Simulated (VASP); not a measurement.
# Al64O (a cell with a defect) in VASP: single point with PBE

Aim: the single point of Al64O (a cell with a defect) with PBE.

All numbers are computed with VASP 6.6.1; they aren't measurements. Logs are shortened: lines on timing, memory, paths and dates and some standing lists are left out, and cuts for length are marked.

## 1. The cell of the first run

The cell holds a defect, 65 atoms: a = 11.424 Å, b = 11.424 Å, c = 11.424 Å, α = 60.00°, β = 60.00°, γ = 60.00°.

## 2. Single point, PBE

The input, INCAR:

```
SYSTEM = Al64O
PREC = Accurate
ENCUT = 520
EDIFF = 1E-7
ISMEAR = 1
SIGMA = 0.1
LREAL = Auto
LASPH = .TRUE.
NELM = 100
ALGO = Normal
ISIF = 2
LWAVE = .FALSE.
LCHARG = .FALSE.
GGA = PE
NBANDS = 137
LUSENCCL = .FALSE.
```

The input, KPOINTS:

```
regular mesh
0
G
  4 4 4
  0 0 0
```

The input, POSCAR:

```
Al64O
1.0
    0.0000000000      8.0778592000      8.0778592000
    8.0778592000      0.0000000000      8.0778592000
    8.0778592000      8.0778592000      0.0000000000
Al O
64 1
Direct
    0.0014359600      0.0023149200     -0.0022281500
   -0.0007802900      0.0045783700      0.2453762800
    0.0009492800     -0.0005792000      0.4994613900
   -0.0007803100      0.0045743100      0.7501174700
    0.0026272300      0.2537377300     -0.0040308900
    0.0006163800      0.2512303600      0.2493661800
    0.0006160600      0.2512273700      0.4980834200
    0.0026258200      0.2537384500      0.7469626800
    0.0013897900      0.5036536000     -0.0036388200
   -0.0012514600      0.5001893900      0.2501763300
    0.0013818300      0.5036544400      0.4978932200
    0.0073766100      0.5109676900      0.7404773300
   -0.0018148100      0.7524152000      0.0025611200
   -0.0018152000      0.7524155800      0.2461286300
   -0.0115644800      0.7621648200      0.4904691400
   -0.0115548200      0.7621551600      0.7582163400
    0.2506036300     -0.0045907900      0.0036475000
    0.2494197400     -0.0022113600      0.2518277900
    0.2494185200     -0.0022064800      0.5002570900
    0.2506040700     -0.0045933600      0.7496353200
    0.2511062800      0.2426445100      0.0047017000
    0.2505242300      0.2469459800      0.2509131300
    0.2511057300      0.2426550500      0.5008425300
    0.2569503500      0.2303805700      0.7559868100
    0.2498400800      0.5007603500      0.0060522700
    0.2498450700      0.5007553500      0.2426501600
    0.2667876100      0.4838127000      0.4757815800
    0.2668117200      0.4837886100      0.7729254000
    0.2504110200      0.7518518600     -0.0014861400
    0.2469459500      0.7492186300      0.2523289700
    0.2396329200      0.7432230700      0.5082214900
    0.2469468000      0.7492106800      0.7508042400
    0.5008308300     -0.0018249600      0.0010911200
    0.4973371300     -0.0004686100      0.2512106900
    0.5008333600     -0.0018267700      0.4991966000
    0.5042958800     -0.0065864700      0.7507932200
    0.5003672100      0.2502331500      0.0005903800
    0.5003687600      0.2502316000      0.2480985800
    0.5046225700      0.2459779100      0.4997728900
    0.5046239900      0.2459764800      0.7489206800
    0.5036543100      0.5000762300     -0.0022170400
    0.5079452200      0.4994947300      0.2440030600
    0.5202204100      0.4936498800      0.4927171300
    0.5079557800      0.4994941800      0.7478520300
    0.4993729300      0.7499843900     -0.0006735200
    0.4968618300      0.7479744800      0.2527267100
    0.4968625700      0.7479730700      0.5017337200
    0.4993699400      0.7499840700      0.7506125400
    0.7491117500      0.0014886100     -0.0010466200
    0.7491135200      0.0014868400      0.2497366100
    0.7487874400      0.0018129100      0.4988975900
    0.7487922300      0.0018081200      0.7497951800
    0.7510689600      0.2532632800     -0.0025211800
    0.7524271300      0.2497670100      0.2476028000
    0.7571870900      0.2463042900      0.4979022400
    0.7524253100      0.2497695300      0.7494966600
    0.7528067000      0.5011819200     -0.0031311800
    0.7551939200      0.4999963000      0.2450454900
    0.7551913600      0.4999967300      0.4990599700
    0.7528115800      0.5011807000      0.7484358200
    0.7460260500      0.7513806600      0.0033110900
    0.7482854100      0.7491644400      0.2509223600
    0.7460220000      0.7513806300      0.4985740200
    0.7511793000      0.7496512700      0.7492311500
    0.2078047300      0.5427954400      0.6243498600
```

Potentials or basis: VASP PAW PBE potentials, release 64 (Al, O).

Launch:

```
$ cat potpaw_PBE.64/Al/POTCAR potpaw_PBE.64/O/POTCAR > POTCAR
$ mpirun -np 1 vasp_std > vasp.out
```

OUTCAR:

```text
SYSTEM = Al64O
   PREC = Accurate
   ENCUT = 520
   EDIFF = 1E-7
   ISMEAR = 1
   LREAL = Auto
   LASPH = .TRUE.
   NELM = 100
   ISIF = 2
   GGA = PE

 ion  position               nearest neighbor table
   1  0.001  0.002  0.998-   2 2.83   4 2.83  20 2.84  17 2.84  14 2.85  13 2.85  29 2.85  53 2.86
                             8 2.87   5 2.87  50 2.88  49 2.88
   2  0.999  0.005  0.245-  15 2.79  54 2.81  17 2.82   1 2.83   5 2.85   6 2.85  50 2.85  18 2.86
                            30 2.87  51 2.88  14 2.88   3 2.88
   3  0.001  0.999  0.499-  55 2.80  31 2.83  18 2.83  19 2.83  15 2.84  16 2.84   7 2.87   6 2.87
                            52 2.87  51 2.87   4 2.88   2 2.88
   4  0.999  0.005  0.750-  16 2.79  56 2.81  20 2.82   1 2.83   8 2.85   7 2.85  49 2.85  19 2.86
                            32 2.87  52 2.88  13 2.88   3 2.88
   5  0.003  0.254  0.996-  21 2.83  24 2.83  57 2.84   8 2.84   2 2.85   9 2.85  54 2.87  53 2.87
                             1 2.87   6 2.87  17 2.89  12 2.93
   6  0.001  0.251  0.249-  55 2.81  58 2.82  21 2.83  10 2.84  22 2.84   7 2.84   2 2.85  54 2.85
                             3 2.87  18 2.87   5 2.87   9 2.89
   7  0.001  0.251  0.498-  55 2.81  59 2.82  23 2.83  10 2.84  22 2.84   6 2.84   4 2.85  56 2.85
                             3 2.87  19 2.87   8 2.87  11 2.89
   8  0.003  0.254  0.747-  23 2.83  24 2.83  60 2.84   5 2.84   4 2.85  11 2.85  56 2.87  53 2.87
                             1 2.87   7 2.87  20 2.89  12 2.93
   9  0.001  0.504  0.996-  28 2.81  58 2.83  16 2.84  12 2.85   5 2.85  57 2.85  13 2.86  10 2.87
                            61 2.87  25 2.88   6 2.89  21 2.92
  10  0.999  0.500  0.250-  58 2.81  59 2.81  25 2.83  26 2.83   6 2.84   7 2.84  62 2.85  14 2.86
                            13 2.86   9 2.87  11 2.87  22 2.88
  11  0.001  0.504  0.498-  27 2.81  59 2.83  15 2.84  12 2.85   8 2.85  60 2.85  14 2.86  10 2.87
                            63 2.87  26 2.88   7 2.89  23 2.92
  12  0.007  0.511  0.740-  65 2.11  64 2.83   9 2.85  11 2.85  16 2.87  15 2.87  60 2.92  57 2.92
                             5 2.93   8 2.93  27 3.01  28 3.01  24 3.04
  13  0.998  0.752  0.003-  14 2.78  16 2.79  49 2.85   1 2.85  62 2.85  10 2.86  29 2.86  32 2.86
                             9 2.86  25 2.88   4 2.88  61 2.88
  14  0.998  0.752  0.246-  13 2.78  15 2.79  50 2.85   1 2.85  62 2.85  10 2.86  29 2.86  30 2.86
                            11 2.86  26 2.88   2 2.88  63 2.88
  15  0.988  0.762  0.490-  51 2.74  63 2.79   2 2.79  14 2.79   3 2.84  64 2.84  11 2.84  30 2.84
                            12 2.87  31 2.87  16 3.06  27 3.18
  16  0.988  0.762  0.758-  52 2.74  61 2.79   4 2.79  13 2.79   3 2.84  64 2.84   9 2.84  32 2.84
                            12 2.87  31 2.87  15 3.06  28 3.18
  17  0.251  0.995  0.004-  24 2.76  29 2.81   2 2.82  45 2.82  30 2.83  21 2.83   1 2.84  18 2.84
                            33 2.86   5 2.89  36 2.89  20 2.90
  18  0.249  0.998  0.252-  21 2.81   3 2.83  19 2.84  34 2.84  46 2.84  17 2.84  22 2.85  30 2.85
                             2 2.86  33 2.87   6 2.87  31 2.92
  19  0.249  0.998  0.500-  23 2.81   3 2.83  18 2.84  34 2.84  47 2.84  20 2.84  22 2.85  32 2.85
                             4 2.86  35 2.87   7 2.87  31 2.92
  20  0.251  0.995  0.750-  24 2.76  29 2.81   4 2.82  48 2.82  32 2.83  23 2.83   1 2.84  19 2.84
                            35 2.86   8 2.89  36 2.89  17 2.90
  21  0.251  0.243  0.005-  28 2.71  18 2.81  33 2.82   5 2.83   6 2.83  17 2.83  22 2.83  37 2.87
[... 5 lines left out ...]
  24  0.257  0.230  0.756-  17 2.76  20 2.76  36 2.77   5 2.83   8 2.83  21 2.88  23 2.88  40 2.88
                            39 2.88  12 3.04  28 3.06  27 3.06
  25  0.250  0.501  0.006-  28 2.67  26 2.70  29 2.83  10 2.83  41 2.85  22 2.85  37 2.86  13 2.88
                            32 2.88   9 2.88  44 2.95  21 2.95
  26  0.250  0.501  0.243-  27 2.67  25 2.70  29 2.83  10 2.83  41 2.85  22 2.85  38 2.86  14 2.88
                            30 2.88  11 2.88  42 2.95  23 2.95
  27  0.267  0.484  0.476-  65 1.83  26 2.67  42 2.71  23 2.71  39 2.73  11 2.81  30 2.81  31 3.01
                            12 3.01  24 3.06  43 3.06  15 3.18
  28  0.267  0.484  0.773-  65 1.83  25 2.67  44 2.71  21 2.71  40 2.73   9 2.81  32 2.81  31 3.01
                            12 3.01  24 3.06  43 3.06  16 3.18
  29  0.250  0.752  0.999-  20 2.81  17 2.81  25 2.83  26 2.83  48 2.84  45 2.84   1 2.85  14 2.86
                            13 2.86  32 2.87  30 2.87  41 2.88
  30  0.247  0.749  0.252-  27 2.81  17 2.83  15 2.84  31 2.85  46 2.85  18 2.85  14 2.86  29 2.87
                             2 2.87  26 2.88  45 2.89  42 2.92
  31  0.240  0.743  0.508-  65 2.11   3 2.83  32 2.85  30 2.85  16 2.87  15 2.87  18 2.92  19 2.92
                            47 2.93  46 2.93  27 3.01  28 3.01  43 3.04
  32  0.247  0.749  0.751-  28 2.81  20 2.83  16 2.84  31 2.85  47 2.85  19 2.85  13 2.86  29 2.87
                             4 2.87  25 2.88  48 2.89  44 2.92
  33  0.501  0.998  0.001-  61 2.81  21 2.82  49 2.84  34 2.85  52 2.85  45 2.85  40 2.86  17 2.86
                            46 2.87  36 2.87  18 2.87  37 2.87
  34  0.497  1.000  0.251-  22 2.82  18 2.84  19 2.84  33 2.85  35 2.85  62 2.86  38 2.86  37 2.86
                            46 2.87  47 2.87  49 2.88  50 2.88
  35  0.501  0.998  0.499-  63 2.81  23 2.82  50 2.84  34 2.85  51 2.85  48 2.85  39 2.86  20 2.86
                            47 2.87  36 2.87  19 2.87  38 2.87
  36  0.504  0.993  0.751-  24 2.77  64 2.80  45 2.81  48 2.81  51 2.84  52 2.84  33 2.87  35 2.87
                            40 2.88  39 2.88  17 2.89  20 2.89
[... 310 lines left out ...]
 SYSTEM =  Al64O
   PREC   = accura    normal or accurate (medium, high low for compatibility)
   ISTART =      0    job   : 0-new  1-cont  2-samecut
   ICHARG =      2    charge: 1-file 2-atom 10-const
   ISPIN  =      1    spin polarized calculation?
   LNONCOLLINEAR =      F non collinear calculations
   LSORBIT =      F    spin-orbit coupling
   LASPH  =      T    aspherical Exc in radial PAW
   ENCUT  =  520.0 eV  38.22 Ry    6.18 a.u.  21.24 21.24 21.24*2*pi/ulx,y,z
   NELM   =    100;   NELMIN=  2; NELMDL= -5     # of ELM steps
   EDIFF  = 0.1E-06   stopping-criterion for ELM
   LREAL  =      T    real-space projection
   EDIFFG = 0.1E-05   stopping-criterion for IOM
   NSW    =      0    number of steps for IOM
   IBRION =     -1    ionic relax: 0-MD 1-quasi-New 2-CG
   NFREE  =      0    steps in history (QN), initial steepest desc. (CG)
   ISIF   =      2    stress and relaxation
   ISYM   =      2    0-nonsym 1-usesym 2-fastsym
   POTIM  = 0.5000    time-step for ionic-motion
   TEBEG  =    0.0;   TEEND  =   0.0 temperature during run
   PSTRESS=    0.0 pullay stress
   NELECT =     198.0000    total number of electrons
   NUPDOWN=      -1.0000    fix difference up-down
   EMIN   =  10.00;   EMAX   =-10.00  energy-range for DOS
   EFERMI =   0.00;   METHOD = LEGACY
   ISMEAR =     1;   SIGMA  =   0.10  broadening in eV -4-tet -1-fermi 0-gaus
   EFERMI_NEDOS =   21; number of points for ismear=-14 and -15
   IALGO  =     38    algorithm
   IMIX   =      4    mixing-type and parameters
     AMIX     =   0.40;   BMIX     =  1.00
     AMIX_MAG =   1.60;   BMIX_MAG =  1.00
  volume/ion in A,a.u.               =      16.22       109.45
  Fermi-wavevector in a.u.,A,eV,Ry     =   0.937541  1.771696 11.959292  0.878983
  Thomas-Fermi vector in A             =   2.064662
   LORBIT       =      0    0 simple, 1 ext, 2 COOP (PROOUT), +10 PAW based schemes
   GGA     = PE    functional components
   LHFCALC =     F    Hartree Fock is set to
   AEXX    =    0.0000 exact exchange contribution
   IVDW    =     0    specifies the selected vdW correction
   LEPSILON=     F    determine dielectric tensor
   LRPA    =     F    only Hartree local field effects (RPA)
 non-spin polarized calculation
 Methfessel and Paxton  Order N= 1 SIGMA  =   0.10
  energy-cutoff  :      520.00
  volume of cell :     1054.19
 maximum number of plane-waves:     28475
 NGX is ok and might be reduce to    90

 number of electron     198.0000001 magnetization

 Free energy of the ion-electron system (eV)
  ---------------------------------------------------
  ext. energy  EPLUGINS =         0.00000000
  ---------------------------------------------------
  free energy    TOTEN  =      -247.30465415 eV

  energy without entropy =     -247.30902926  energy(sigma->0) =     -247.30611252

 E-fermi :   8.1240     XC(G=0): -10.2344

 val. band max:        8.1210235794   @ k =   0.5000   0.2500   0.0000
 cond. band min:       8.1345256651   @ k =   0.5000   0.0000   0.5000
 fundamental gap:      0.0135020857
 Fermi energy:         8.1240281833

 k-point     1 :       0.0000    0.0000    0.0000
  band No.  band energies     occupation
      1     -12.7812      2.00000
      2      -3.0444      2.00000
      3      -1.5846      2.00000
      4      -1.4754      2.00000
      5      -1.4602      2.00000
      6      -1.4402      2.00000
[... 2725 lines left out ...]
    110       8.7169     -0.00000
    111       8.8610     -0.00000
 [bands above 111 left out]

------------------------ aborting loop because EDIFF is reached ----------------------------------------

  FORCE on cell =-STRESS in cart. coord.  units (eV):
  Direction    XX          YY          ZZ          XY          YZ          ZX
  --------------------------------------------------------------------------------------
  -------------------------------------------------------------------------------------
  Total        7.5567483      7.5626642      3.4031076     -0.7504991      0.0000000      0.0000000
  in kB       11.4848865     11.4938775      5.1721062     -1.1406224      0.0000000      0.0000000
  external PRESSURE =       9.3836234 kB  Pullay stress =       0.0000000 kB

 VOLUME and BASIS-vectors are now :
 -----------------------------------------------------------------------------
  energy-cutoff  :      520.00
  volume of cell :     1054.19
      direct lattice vectors                 reciprocal lattice vectors
     0.000000000  8.077859200  8.077859200    -0.061897588  0.061897588  0.061897588
     8.077859200  0.000000000  8.077859200     0.061897588 -0.061897588  0.061897588
     8.077859200  8.077859200  0.000000000     0.061897588  0.061897588 -0.061897588

 POSITION                                       TOTAL-FORCE (eV/Angst)
 -----------------------------------------------------------------------------------
      8.07856      8.07146      0.03030         0.053321     -0.053328     -0.009293
      2.01910     10.05367      8.10854        -0.001331     -0.007462     -0.009425
     12.10776      4.04225      8.08085        -0.051229      0.051619     -0.031653
      6.09629     14.13090      8.10851         0.008536      0.002311     -0.009969
     10.09496      8.06652      2.07088        -0.012742     -0.048551      0.033797
      4.04375      2.01932      2.03438        -0.078778     -0.048139      0.039845
[... 57 lines left out ...]
     12.10776     12.12010     12.12350        -0.051229      0.051619      0.031653
      9.42804      6.72203      6.06324         0.083639     -0.081823      0.000000
 -----------------------------------------------------------------------------------
    total drift:                                0.000992      0.000710      0.002234

  FREE ENERGIE OF THE ION-ELECTRON SYSTEM (eV)
  ---------------------------------------------------
  free  energy   TOTEN  =      -247.3046541480 eV

  energy  without entropy=     -247.3090292583  energy(sigma->0) =     -247.30611252
```

Run time: 18 min. Hardware: 1 × NVIDIA H100 80GB with 1 thread of AMD EPYC 7R13 (Zen 3), shared host; peak memory 3.3 GiB.

Results:

```yaml
Free_energy: -247.3047 eV
Pressure: 0.9 GPa
Largest_force: 0.117 eV/Å
Band_gap_on_the_k_mesh: zero (bands 99 and 100 overlap by 0.99 eV)
```

Forces on the atoms (eV/Å):
```
Al   0.053 -0.053 -0.009
Al  -0.001 -0.007 -0.009
Al  -0.051  0.052 -0.032
Al   0.009  0.002 -0.010
Al  -0.013 -0.049  0.034
Al  -0.079 -0.048  0.040
Al   0.048  0.079  0.041
Al   0.048  0.014  0.035
Al  -0.071  0.030  0.031
Al  -0.017  0.017  0.045
Al  -0.031  0.072  0.031
Al  -0.057  0.057  0.024
Al  -0.007 -0.038  0.000
Al   0.038  0.007  0.000
Al   0.012  0.076  0.000
Al  -0.075 -0.011  0.000
Al  -0.021 -0.008  0.024
Al   0.005  0.055 -0.024
Al  -0.055 -0.004 -0.025
Al   0.006  0.019  0.023
Al   0.020 -0.029  0.058
Al   0.020 -0.019  0.029
Al   0.030 -0.020  0.057
Al   0.046 -0.046  0.053
Al  -0.055  0.008  0.000
Al  -0.007  0.055  0.000
Al   0.070  0.027  0.000
Al  -0.028 -0.074  0.000
Al  -0.017  0.017 -0.045
Al  -0.031  0.072 -0.031
Al  -0.057  0.057 -0.024
Al  -0.071  0.030 -0.031
Al   0.031 -0.031  0.022
Al  -0.057  0.056 -0.012
Al   0.030 -0.032  0.021
Al   0.048 -0.048  0.036
Al  -0.049 -0.089  0.000
Al   0.089  0.051  0.000
Al   0.016 -0.038  0.000
Al   0.036 -0.018  0.000
Al   0.020 -0.019 -0.029
Al   0.030 -0.020 -0.057
Al   0.046 -0.046 -0.053
Al   0.020 -0.029 -0.058
Al   0.048  0.079 -0.041
Al   0.048  0.014 -0.035
Al  -0.013 -0.049 -0.034
Al  -0.079 -0.048 -0.040
Al   0.030  0.038  0.000
Al  -0.037 -0.029  0.000
Al  -0.022 -0.021  0.000
Al   0.022  0.021  0.000
Al  -0.057  0.056  0.012
Al   0.030 -0.032 -0.021
Al   0.048 -0.048 -0.036
Al   0.031 -0.031 -0.022
Al  -0.055 -0.004  0.025
Al   0.006  0.019 -0.023
Al  -0.021 -0.008 -0.024
Al   0.005  0.055  0.024
Al   0.009  0.002  0.010
Al   0.053 -0.053  0.009
Al  -0.001 -0.007  0.009
Al  -0.051  0.052  0.032
O    0.084 -0.082  0.000
```

Stress tensor (GPa, compression positive):
```
 1.15 -0.11  0.00
-0.11  1.15  0.00
 0.00  0.00  0.52
```
